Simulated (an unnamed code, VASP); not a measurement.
## Ti in VASP and in the unnamed code

INCAR

```
  PREC = Accurate
  ENCUT = 600
  EDIFF = 1E-7
  ISMEAR = -1
  SIGMA = 0.05
  LREAL = False
  LASPH = True
  NELM = 80
  ALGO = Normal
  ISIF = 3
  LWAVE = False
  LCHARG = False
  GGA = RP
  IVDW = 12
  IBRION = 2
  NSW = 80
  EDIFFG = -0.02
```

Contents of KPOINTS:

```
regular mesh
0
Gamma
  11 11 11
```

Contents of POSCAR:

```
Ti
1.0
   -1.6410000000      1.6410000000      1.6410000000
    1.6410000000     -1.6410000000      1.6410000000
    1.6410000000      1.6410000000     -1.6410000000
Ti
1
Direct
    0.0000000000      0.0000000000      0.0000000000
```

The input input.yaml:

```yaml
crystal:
  lattice:
    - [-1.641, 1.641, 1.641]
    - [1.641, -1.641, 1.641]
    - [1.641, 1.641, -1.641]
  atoms:
    - { symbol: Ti, position: [0.0, 0.0, 0.0] }
kpoints:
  mp_grid: { grid: [11, 11, 11] }
scf:
  occupations: { method: fermi_dirac, width: 0.05 }
hamiltonian:
  xc: rpbe
  dispersion: d3bj
  pseudopotentials: { kind: all_electron, lapw: { basis_error: 0.001 } }
output:
  forces: true
  stress: true
relax:
  f_tol: 0.02
  max_steps: 60
  cell: {}
```

Alike in both runs: task relaxation of cell and atoms; functional RPBE; dispersion D3(BJ); k mesh 11 × 11 × 11; occupations fermi-dirac, width 0.05 eV; no spin polarisation.

|  | VASP | unnamed code |
| --- | --- | --- |
| version | VASP 6.6.1 | unnamed code |
| potentials or method | VASP PAW PBE potentials, release 64 (Ti_sv), cutoff 600 eV | all-electron LAPW, scalar-relativistic |

The unnamed code gave:

| Property | Result |
| --- | --- |
| relaxed volume (Å³/atom) | 12.42 |
| relaxed cell length with the largest relative difference (Å) | 2.527 |

Question: What did VASP give for the same quantities?

Answer: Relaxed volume (Å³/atom): 12.36; relaxed cell length with the largest relative difference (Å): 2.523.

VASP's potentials were made for PBE, not for RPBE. The unnamed code ran all-electron here, and VASP with PAW potentials.

Noted on VASP's run: the volume moved by over 15 %. Noted on the unnamed code's run: the volume moved by over 15 %.

Time and hardware:

|  | VASP | unnamed code |
| --- | --- | --- |
| wall time | not given | 10 s |
| run on | 1 core | 1 thread |
| processor | Intel Xeon 8259CL | Arm Neoverse V1 |
| launch command | `mpirun -np 1 vasp_std > vasp.out` | `dft run input.yaml --threads 1 --pin off --max-ram 3072MiB --backend cpu --events-out ev --progress --plain --runs-dir out` |

Each run was timed once on a shared host, so it is rough. The unnamed code's time covers its whole relaxation, of 7 steps. The unnamed code was a development build.
